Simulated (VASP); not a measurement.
A run of VASP 6.6.1:

INCAR

```
SYSTEM = ZrRh3
PREC = Accurate
ENCUT = 520
EDIFF = 1E-6
ISMEAR = -1
SIGMA = 0.15
LREAL = .FALSE.
LASPH = .TRUE.
NELM = 80
ALGO = Fast
ISIF = 2
LWAVE = .FALSE.
LCHARG = .FALSE.
GGA = CA
NBANDS = 36
```

Contents of KPOINTS:

```
Automatic mesh
0
G
  12 12 12
  0 0 0
```

File POSCAR:

```
ZrRh3
1.0
    3.8787116222      0.0000000000      0.0000000000
    0.0000000000      3.8787116222      0.0000000000
    0.0000000000      0.0000000000      3.8787116222
Zr Rh
1 3
Direct
    0.0000000000      0.0000000000      0.0000000000
    0.0000000000      0.5000000000      0.5000000000
    0.5000000000      0.0000000000      0.5000000000
    0.5000000000      0.5000000000      0.0000000000
```

Potentials or basis: VASP PAW LDA potentials, release 64 (Zr_sv, Rh_pv).

Command:

```bash
$ cat potpaw_LDA.64/Zr_sv/POTCAR potpaw_LDA.64/Rh_pv/POTCAR > POTCAR
$ mpirun -np 1 vasp_std > vasp.out
```

Hardware: 1 thread of Intel(R) Xeon(R) 6975P-C (Granite Rapids), on a shared host.

Question: Estimate the wall time of this run.

Answer: Run time: 85 s on 1 thread of Intel(R) Xeon(R) 6975P-C (Granite Rapids), with other jobs on the host, peak memory 0.25 GiB. Counts: scf iterations 16, k points 84.
